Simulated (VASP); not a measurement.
AcC:

```
Ac C
1.0
     4.25527    0.00000    0.00000
    -2.12764    3.68518    0.00000
     2.12764   -1.22839    3.47442
Ac C
1 1
Cartesian
  0.0000 0.0000 0.0000
  0.0000 2.4568 0.8686
```

Base run:

| Property | Result |
| --- | --- |
| Program | VASP 6.6.1 |
| Functional | PBE |
| Potentials or basis | VASP PAW PBE potentials, release 64 (Ac, C) |
| Cutoff | 600 eV |
| k mesh | 9 × 9 × 10 |
| Occupations | gaussian, width 0.1 eV |
| Spin | no spin polarisation |
| Hubbard terms | Ac f U = 8.0 eV |

Its results: band gap on the k mesh zero (an odd number of electrons rules out a gap without spin polarisation); pressure 2.4 GPa.

Task: The run is repeated on the same cell with these changes: hubbard terms from Ac f U = 8.0 eV to none. What comes out?

Result: Band gap on the k mesh zero (an odd number of electrons rules out a gap without spin polarisation); pressure 0.0 GPa.

Caveats: spin-orbit coupling is left out, which moves the levels of the heavy elements; an odd number of electrons without spin polarisation forces a metal; a magnetic or distorted state may lie lower; U without spin polarisation on a metal has little footing (at least some runs); the U is typed as a test and isn't derived for this compound (at least some runs).

Wall-clock times with 2 atoms in the input: PBE+U single point, 2.6 min; PBE single point, 2.7 min. They ran on one MPI rank of Intel Xeon 6975P-C (Granite Rapids). Launch command: `mpirun -np 1 vasp_std > vasp.out`. The times give a sense of scale, and aren't a controlled comparison. The hosts were shared with other jobs.
